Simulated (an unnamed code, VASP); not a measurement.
One calculation of In3BiSb2, two programs

Contents of POSCAR:

```
In3BiSb2
1.0
    4.6376931078      0.0000000000      0.0000000000
   -2.3188465539      4.0163600463      0.0000000000
    0.0000000000      0.0000000000     11.3581726925
Sb Bi In
2 1 3
Direct
    0.0000000000      0.0000000000      0.0027971533
    0.3333333333      0.6666666667      0.3312559223
    0.6666666667      0.3333333333      0.6656864263
    0.3333333333      0.6666666667      0.0833243461
    0.6666666667      0.3333333333      0.4115834924
    0.0000000000      0.0000000000      0.7553526596
```

INCAR.step1

```
SYSTEM = In3BiSb2
PREC = Accurate
ENCUT = 520
ISMEAR = -1
SIGMA = 0.02
LREAL = .FALSE.
LASPH = .TRUE.
NELM = 60
NBANDS = 41
GGA = PE
ALGO = Normal
EDIFF = 1E-4
LWAVE = .TRUE.
LCHARG = .FALSE.
```

The input INCAR.step2:

```
SYSTEM = In3BiSb2
PREC = Accurate
ENCUT = 520
EDIFF = 1E-7
ISMEAR = -1
SIGMA = 0.02
LREAL = .FALSE.
LASPH = .TRUE.
NELM = 60
ALGO = Normal
ISIF = 2
LWAVE = .FALSE.
LCHARG = .TRUE.
METAGGA = R2SCAN
LMIXTAU = .TRUE.
LELF = .TRUE.
LVHAR = .TRUE.
NBANDS = 41
ISTART = 1
```

The input KPOINTS:

```
regular mesh
0
G
  6 6 2
  0 0 0
```

Input for the unnamed code:

```yaml
crystal:
  lattice:
    - [4.6376931078, 0.0, 0.0]
    - [-2.3188465539, 4.0163600463, 0.0]
    - [0.0, 0.0, 11.3581726925]
  atoms:
    - { symbol: Sb, position: [0.0, 0.0, 0.0027971533] }
    - { symbol: Sb, position: [0.3333333333, 0.6666666667, 0.3312559223] }
    - { symbol: Bi, position: [0.6666666667, 0.3333333333, 0.6656864263] }
    - { symbol: In, position: [0.3333333333, 0.6666666667, 0.0833243461] }
    - { symbol: In, position: [0.6666666667, 0.3333333333, 0.4115834924] }
    - { symbol: In, position: [0.0, 0.0, 0.7553526596] }
kpoints:
  mp_grid: { grid: [6, 6, 2] }
hamiltonian:
  xc: r2scan
scf:
  occupations: { method: fermi_dirac, width: 0.02 }
  n_extra_bands: 5
output:
  forces: true
  stress: true
  eigenvalues: true
```

Alike in both runs: task single point; functional r2SCAN; k mesh 6 × 6 × 2; occupations fermi-dirac, width 0.02 eV; no spin polarisation.

|  | VASP | unnamed code |
| --- | --- | --- |
| version | VASP 6.6.1 | unnamed code |
| potentials or method | VASP PAW PBE potentials, release 64 (Sb, Bi_d, In_d) | plane waves, PAW |
| plane-wave cutoff (eV) | 520 | 500 |
| valence electrons in the cell | 64 | 84 |

```csv
,VASP,unnamed code,unnamed code less VASP
pressure (GPa),1.3,1.3,+0.01
rms of the force components (eV/Å),0.006,0.006,0.0000
```

VASP's potentials were made for PBE, not for r2SCAN. Atom by atom the forces differ by 0.000 eV/Å (rms over components). The functional is the same, so the differences come from potentials, cutoffs and numerics. VASP's potentials hold 64 valence electrons a cell and the unnamed code's 84, so a difference there can come from the potentials and not from the codes.

Spin-orbit coupling is off throughout.

Run times:

|  | unnamed code | VASP |
| --- | --- | --- |
| wall time | 13 s | not given |
| run on | 2 threads | 1 core |
| processor | Arm Neoverse V2 | Intel Xeon 8259CL |
| launch command | `dft run input.yaml --threads 2 --pin off --max-ram 3686MiB --backend cpu --events-out ev --progress --plain --runs-dir out` | `mpirun -np 1 vasp_std > vasp.out` |

Each run was timed once on a shared host, so it is rough. A time includes anything else that the run computed. The unnamed code was a development build.
